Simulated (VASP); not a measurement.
# ZrPd2Se5 (Pmmn) in VASP: single point with PBE

Aim: the single point of ZrPd2Se5 with PBE.

Program: VASP 6.6.1. These are calculated values, not measurements. Logs are shortened: lines on timing, memory, paths and dates and some standing lists are left out, and cuts for length are marked.

### 1 The cell of the first run

It takes space group Pmmn (No. 59, orthorhombic). Conventional cell: a = 3.586 Å, b = 16.116 Å, c = 6.819 Å, α = 90.00°, β = 90.00°, γ = 90.00°. Within 3.6 Å of Zr (site symmetry mm2) lie 6 Se at 2.71 to 2.76 Å and 4 Pd at 3.36 Å and 2 Zr at 3.59 Å. Within 3.4 Å of Pd (site symmetry m) lie 5 Se at 2.47 to 2.63 Å and 2 Zr at 3.36 Å. Se (site symmetry m) has 1 Pd at 2.52 Å and 2 Zr at 2.71 Å within 3.3 Å. Se (site symmetry mm2) has 2 Pd at 2.63 Å and 2 Zr at 2.76 Å and 8 Se at 3.59 to 3.72 Å within 3.8 Å. Within 3.4 Å of Se (site symmetry m) lie 3 Pd at 2.47 to 2.49 Å and 2 Se at 3.38 Å.

### 2 Single point, PBE

The input, INCAR:

```
SYSTEM = ZrPd2Se5
ALGO = Normal
EDIFF = 1E-6
ENCUT = 500
GGA = PE
GGA_COMPAT = .FALSE.
ISIF = 2
ISMEAR = 0
LASPH = .TRUE.
LCHARG = .TRUE.
LELF = .TRUE.
LREAL = .FALSE.
LVHAR = .TRUE.
LWAVE = .FALSE.
NBANDS = 76
NELM = 120
PREC = Accurate
SIGMA = 0.2
```

The input, KPOINTS:

```
k-points
0
G
  6 4 2
  0 0 0
```

The input, POSCAR:

```
ZrPd2Se5
1.0
   -3.5858608578      0.0000000000      0.0000000000
    0.0000000000      0.0000000000     -6.8191371320
    0.0000000000    -16.1158517128      0.0000000000
Zr Pd Se
2 4 10
Direct
    0.0000000000      0.7604575083      0.5000000000
    0.5000000000      0.2395424917      0.0000000000
    0.5000000000      0.5653473112      0.6559261666
    0.5000000000      0.5653473112      0.3440738334
    0.0000000000      0.4346526888      0.8440738334
    0.0000000000      0.4346526888      0.1559261666
    0.5000000000      0.9165909000      0.6077889783
    0.5000000000      0.9165909000      0.3922110217
    0.5000000000      0.4534454239      0.5000000000
    0.0000000000      0.3335179773      0.3043388883
    0.0000000000      0.3335179773      0.6956611117
    0.0000000000      0.0834091000      0.8922110217
    0.0000000000      0.0834091000      0.1077889783
    1.0000000000      0.5465545761      0.0000000000
    0.5000000000      0.6664820227      0.8043388883
    0.5000000000      0.6664820227      0.1956611117
```

Potentials or basis: VASP PAW PBE potentials, release 64 (Zr_sv, Pd, Se).

Launch:

```console
$ cat potpaw_PBE.64/Zr_sv/POTCAR potpaw_PBE.64/Pd/POTCAR potpaw_PBE.64/Se/POTCAR > POTCAR
$ mpirun -np 1 vasp_std > vasp.out
```

OUTCAR:

```text
SYSTEM = ZrPd2Se5
   EDIFF = 1E-6
   ENCUT = 500
   GGA = PE
   ISIF = 2
   ISMEAR = 0
   LASPH = .TRUE.
   LREAL = .FALSE.
   NELM = 120
   PREC = Accurate

 ion  position               nearest neighbor table
   1  0.000  0.760  0.500-   7 2.71   8 2.71   7 2.71   8 2.71   9 2.76   9 2.76   4 3.36   4 3.36
                             3 3.36   3 3.36
   2  0.500  0.240  0.000-  12 2.71  13 2.71  12 2.71  13 2.71  14 2.76  14 2.76   6 3.36   6 3.36
                             5 3.36   5 3.36
   3  0.500  0.565  0.656-  11 2.47  11 2.47  15 2.49   7 2.52   9 2.63   1 3.36   1 3.36
   4  0.500  0.565  0.344-  10 2.47  10 2.47  16 2.49   8 2.52   9 2.63   1 3.36   1 3.36
   5  0.000  0.435  0.844-  15 2.47  15 2.47  11 2.49  12 2.52  14 2.63   2 3.36   2 3.36
   6  0.000  0.435  0.156-  16 2.47  16 2.47  10 2.49  13 2.52  14 2.63   2 3.36   2 3.36
   7  0.500  0.917  0.608-   3 2.52   1 2.71   1 2.71
   8  0.500  0.917  0.392-   4 2.52   1 2.71   1 2.71
   9  0.500  0.453  0.500-   3 2.63   4 2.63   1 2.76   1 2.76
  10  0.000  0.334  0.304-   4 2.47   4 2.47   6 2.49
  11  0.000  0.334  0.696-   3 2.47   3 2.47   5 2.49
  12  0.000  0.083  0.892-   5 2.52   2 2.71   2 2.71
  13  0.000  0.083  0.108-   6 2.52   2 2.71   2 2.71
  14  0.000  0.547  0.000-   5 2.63   6 2.63   2 2.76   2 2.76
  15  0.500  0.666  0.804-   5 2.47   5 2.47   3 2.49
  16  0.500  0.666  0.196-   6 2.47   6 2.47   4 2.49

  LATTYP: Found a simple orthorhombic cell.
 ALAT       =     3.5858608578
 B/A-ratio  =     1.9016736573
 C/A-ratio  =     4.4942769259

  Lattice vectors:

 A1 = (  -3.5858608578,   0.0000000000,   0.0000000000)
 A2 = (   0.0000000000,   0.0000000000,  -6.8191371320)
 A3 = (   0.0000000000, -16.1158517128,   0.0000000000)

Analysis of symmetry for initial positions (statically):
=====================================================================
 Subroutine PRICEL returns:
 Original cell was already a primitive cell.

 Routine SETGRP: Setting up the symmetry group for a
 simple orthorhombic supercell.

 Subroutine GETGRP returns: Found  8 space group operations
 (whereof  4 operations were pure point group operations)
 out of a pool of  8 trial point group operations.

The static configuration has the point symmetry C_2v.
 The point group associated with its full space group is D_2h.

Analysis of symmetry for dynamics (positions and initial velocities):
=====================================================================
 Subroutine PRICEL returns:
 Original cell was already a primitive cell.

 Routine SETGRP: Setting up the symmetry group for a
 simple orthorhombic supercell.

 Subroutine GETGRP returns: Found  8 space group operations
 (whereof  4 operations were pure point group operations)
 out of a pool of  8 trial point group operations.

The dynamic configuration has the point symmetry C_2v.
 The point group associated with its full space group is D_2h.

 Subroutine INISYM returns: Found  8 space group operations
 (whereof  4 operations are pure point group operations),
 and found     1 'primitive' translations

----------------------------------------------------------------------------------------

                                     Primitive cell

  volume of cell :     394.0725

  direct lattice vectors                    reciprocal lattice vectors
    -3.585860858  0.000000000  0.000000000    -0.278873063  0.000000000  0.000000000
     0.000000000  0.000000000 -6.819137132     0.000000000  0.000000000 -0.146646120
     0.000000000-16.115851713  0.000000000     0.000000000 -0.062050707  0.000000000

  length of vectors
     3.585860858  6.819137132 16.115851713     0.278873063  0.146646120  0.062050707

  position of ions in fractional coordinates (direct lattice)
     0.000000000  0.760457508  0.500000000
     0.500000000  0.239542492  0.000000000
     0.500000000  0.565347311  0.655926167
     0.500000000  0.565347311  0.344073833
     0.000000000  0.434652689  0.844073833
     0.000000000  0.434652689  0.155926167
[... 8 lines left out ...]
     0.500000000  0.666482023  0.804338888
     0.500000000  0.666482023  0.195661112

  ion indices of the primitive-cell ions
   primitive index   ion index
                 1           1
                 2           2
                 3           3
                 4           4
                 5           5
                 6           6
[... 8 lines left out ...]
                15          15
                16          16

----------------------------------------------------------------------------------------

 KPOINTS: k-points

Automatic generation of k-mesh.
 Grid dimensions read from file:
 generate k-points for:    6    4    2

 Generating k-lattice:

  Cartesian coordinates                     Fractional coordinates (reciprocal lattice)
    -0.046478844  0.000000000  0.000000000     0.166666667  0.000000000  0.000000000
     0.000000000  0.000000000 -0.036661530     0.000000000  0.250000000  0.000000000
     0.000000000 -0.031025354  0.000000000     0.000000000  0.000000000  0.500000000

  Length of vectors
     0.046478844  0.036661530  0.031025354

  Shift w.r.t. Gamma in fractional coordinates (k-lattice)
     0.000000000  0.000000000  0.000000000

 Subroutine IBZKPT returns following result:
 ===========================================

 Found     24 irreducible k-points:

 Following reciprocal coordinates:
            Coordinates               Weight
  0.000000  0.000000  0.000000      1.000000
  0.166667  0.000000  0.000000      2.000000
  0.333333  0.000000  0.000000      2.000000
  0.500000  0.000000  0.000000      1.000000
  0.000000  0.250000  0.000000      2.000000
  0.166667  0.250000  0.000000      4.000000
[... 16 lines left out ...]
  0.333333  0.500000  0.500000      2.000000
  0.500000  0.500000  0.500000      1.000000
   k-points           NKPTS =     24   k-points in BZ     NKDIM =     24   number of bands    NBANDS=     76
   number of dos      NEDOS =    301   number of ions     NIONS =     16
   total plane-waves  NPLWV = 168000
   dimension x,y,z NGX =    28 NGY =   50 NGZ =  120
   dimension x,y,z NGXF=    56 NGYF=  100 NGZF=  240
   ions per type =               2   4  10
   NGX,Y,Z   is equivalent  to a cutoff of  12.98, 12.19, 12.38 a.u.
   NGXF,Y,Z  is equivalent  to a cutoff of  25.96, 24.38, 24.76 a.u.
 SYSTEM =  ZrPd2Se5
   PREC   = accura    normal or accurate (medium, high low for compatibility)
   ISTART =      0    job   : 0-new  1-cont  2-samecut
   ICHARG =      2    charge: 1-file 2-atom 10-const
   ISPIN  =      1    spin polarized calculation?
   LNONCOLLINEAR =      F non collinear calculations
   LSORBIT =      F    spin-orbit coupling
   LASPH  =      T    aspherical Exc in radial PAW
   ENCUT  =  500.0 eV  36.75 Ry    6.06 a.u.   6.54 12.43 29.38*2*pi/ulx,y,z
   NELM   =    120;   NELMIN=  2; NELMDL= -5     # of ELM steps
   EDIFF  = 0.1E-05   stopping-criterion for ELM
   LREAL  =      F    real-space projection
   EDIFFG = 0.1E-04   stopping-criterion for IOM
   NSW    =      0    number of steps for IOM
   IBRION =     -1    ionic relax: 0-MD 1-quasi-New 2-CG
   NFREE  =      0    steps in history (QN), initial steepest desc. (CG)
   ISIF   =      2    stress and relaxation
   ISYM   =      2    0-nonsym 1-usesym 2-fastsym
   POTIM  = 0.5000    time-step for ionic-motion
   TEBEG  =    0.0;   TEEND  =   0.0 temperature during run
   PSTRESS=    0.0 pullay stress
   NELECT =     124.0000    total number of electrons
   NUPDOWN=      -1.0000    fix difference up-down
   EMIN   =  10.00;   EMAX   =-10.00  energy-range for DOS
   EFERMI =   0.00;   METHOD = LEGACY
   ISMEAR =     0;   SIGMA  =   0.20  broadening in eV -4-tet -1-fermi 0-gaus
   EFERMI_NEDOS =   21; number of points for ismear=-14 and -15
   IALGO  =     38    algorithm
   IMIX   =      4    mixing-type and parameters
     AMIX     =   0.40;   BMIX     =  1.00
     AMIX_MAG =   1.60;   BMIX_MAG =  1.00
  volume/ion in A,a.u.               =      24.63       166.21
  Fermi-wavevector in a.u.,A,eV,Ry     =   1.113499  2.104209 16.869606  1.239881
  Thomas-Fermi vector in A             =   2.250085
   LORBIT       =      0    0 simple, 1 ext, 2 COOP (PROOUT), +10 PAW based schemes
   GGA     = PE    functional components
   LHFCALC =     F    Hartree Fock is set to
   AEXX    =    0.0000 exact exchange contribution
   IVDW    =     0    specifies the selected vdW correction
   LEPSILON=     F    determine dielectric tensor
   LRPA    =     F    only Hartree local field effects (RPA)
 non-spin polarized calculation
 Gauss-broadening in eV      SIGMA  =   0.20
  energy-cutoff  :      500.00
  volume of cell :      394.07
 maximum number of plane-waves:     10060
 NGX is ok and might be reduce to    28

 number of electron     124.0000000 magnetization

 Free energy of the ion-electron system (eV)
  ---------------------------------------------------
  ext. energy  EPLUGINS =         0.00000000
  ---------------------------------------------------
  free energy    TOTEN  =       -82.46623235 eV

  energy without entropy =      -82.32860223  energy(sigma->0) =      -82.39741729

 E-fermi :   4.1591     XC(G=0):  -9.5058

 val. band max:        4.1406603954   @ k =   0.3333   0.5000   0.5000
 cond. band min:       4.1635660306   @ k =   0.3333   0.5000   0.0000
 fundamental gap:      0.0229056353
 Fermi energy:         4.1591411978

 k-point     1 :       0.0000    0.0000    0.0000
  band No.  band energies     occupation
      1     -45.0103      2.00000
      2     -45.0103      2.00000
      3     -23.0590      2.00000
      4     -23.0590      2.00000
      5     -23.0472      2.00000
      6     -23.0472      2.00000
[... 66 lines left out ...]
     73       6.9526      0.00000
     74       7.0342      0.00000

 k-point     2 :       0.1667    0.0000    0.0000
  band No.  band energies     occupation
      1     -45.0071      2.00000
      2     -45.0071      2.00000
      3     -23.0501      2.00000
      4     -23.0501      2.00000
      5     -23.0380      2.00000
      6     -23.0380      2.00000
[... 1686 lines left out ...]
 k-point    24 :       0.5000    0.5000    0.5000
  band No.  band energies     occupation
      1     -44.9974      2.00000
      2     -44.9974      2.00000
      3     -23.1875      2.00000
      4     -23.1875      2.00000
      5     -23.0233      2.00000
      6     -23.0233      2.00000
[... 66 lines left out ...]
     73       7.3416      0.00000
     74       7.3416      0.00000
 [bands above 74 left out]

------------------------ aborting loop because EDIFF is reached ----------------------------------------

  FORCE on cell =-STRESS in cart. coord.  units (eV):
  Direction    XX          YY          ZZ          XY          YZ          ZX
  --------------------------------------------------------------------------------------
  -------------------------------------------------------------------------------------
  Total        0.4259832     -0.0188894      0.5225988      0.0000000      0.0000000      0.0000000
  in kB        1.7319165     -0.0767984      2.1247257      0.0000000      0.0000000      0.0000000
  external PRESSURE =       1.2599479 kB  Pullay stress =       0.0000000 kB

 VOLUME and BASIS-vectors are now :
 -----------------------------------------------------------------------------
  energy-cutoff  :      500.00
  volume of cell :      394.07
      direct lattice vectors                 reciprocal lattice vectors
    -3.585860858  0.000000000  0.000000000    -0.278873063  0.000000000  0.000000000
     0.000000000  0.000000000 -6.819137132     0.000000000  0.000000000 -0.146646120
     0.000000000-16.115851713  0.000000000     0.000000000 -0.062050707  0.000000000

 POSITION                                       TOTAL-FORCE (eV/Angst)
 -----------------------------------------------------------------------------------
      0.00000     -8.05793     -5.18566         0.000000      0.000000      0.028123
     -1.79293      0.00000     -1.63347         0.000000      0.000000     -0.028123
     -1.79293    -10.57081     -3.85518         0.000000      0.043498     -0.039302
     -1.79293     -5.54504     -3.85518         0.000000     -0.043498     -0.039302
      0.00000    -13.60297     -2.96396         0.000000     -0.043498      0.039302
      0.00000     -2.51288     -2.96396         0.000000      0.043498      0.039302
[... 8 lines left out ...]
     -1.79293    -12.96261     -4.54483         0.000000      0.017615     -0.064663
     -1.79293     -3.15325     -4.54483        -0.000000     -0.017615     -0.064663
 -----------------------------------------------------------------------------------
    total drift:                               -0.000000     -0.000000     -0.000000

  FREE ENERGIE OF THE ION-ELECTRON SYSTEM (eV)
  ---------------------------------------------------
  free  energy   TOTEN  =       -82.4662323545 eV

  energy  without entropy=      -82.3286022272  energy(sigma->0) =      -82.39741729
```

It took 18 min on 1 thread of AMD EPYC 9755, shared host; peak memory 0.71 GiB.

What came out:

| Item | Value |
| --- | --- |
| Free energy | -82.4662 eV |
| Pressure | 0.1 GPa |
| Largest force | 0.067 eV/Å |
| Band gap on the k mesh | zero (bands 62 and 63 overlap by 1.06 eV) |

Forces on the atoms (eV/Å):
```
Zr   0.000  0.000  0.028
Zr   0.000  0.000 -0.028
Pd   0.000  0.043 -0.039
Pd   0.000 -0.043 -0.039
Pd   0.000 -0.043  0.039
Pd   0.000  0.043  0.039
Se   0.000 -0.008 -0.009
Se   0.000  0.008 -0.009
Se   0.000  0.000  0.006
Se   0.000  0.018  0.065
Se   0.000 -0.018  0.065
Se   0.000  0.008  0.009
Se   0.000 -0.008  0.009
Se   0.000  0.000 -0.006
Se   0.000  0.018 -0.065
Se   0.000 -0.018 -0.065
```

Levels at points of the mesh, in eV from the Fermi level:
| k point | band 58 | band 59 | band 60 | band 61 | band 62 | band 63 | band 64 | band 65 |
| --- | --- | --- | --- | --- | --- | --- | --- | --- |
| (0.00, 0.00, 0.00) | -0.70 | -0.65 | -0.43 | -0.33 | 0.38 | 0.57 | 0.62 | 0.78 |
| (0.50, 0.00, 0.00) | -1.33 | -1.25 | -1.25 | -0.96 | -0.96 | -0.57 | -0.57 | 0.60 |
| (0.00, 0.50, 0.00) | -0.67 | -0.61 | -0.38 | -0.25 | 0.25 | 0.45 | 0.56 | 0.75 |
| (0.50, 0.50, 0.00) | -1.34 | -1.07 | -1.07 | -0.68 | -0.68 | -0.50 | -0.50 | 0.24 |
| (0.00, 0.00, 0.50) | -0.66 | -0.65 | -0.65 | 0.35 | 0.35 | 0.69 | 0.69 | 0.78 |
| (0.50, 0.00, 0.50) | -1.23 | -1.20 | -1.20 | -1.12 | -1.12 | -0.50 | -0.50 | 0.58 |
| (0.00, 0.50, 0.50) | -0.63 | -0.47 | -0.47 | 0.29 | 0.29 | 0.50 | 0.50 | 0.62 |
| (0.50, 0.50, 0.50) | -1.43 | -0.96 | -0.96 | -0.87 | -0.87 | -0.39 | -0.39 | 0.22 |

The gap in the log of VASP goes by the Fermi energy; the results here count the filled bands.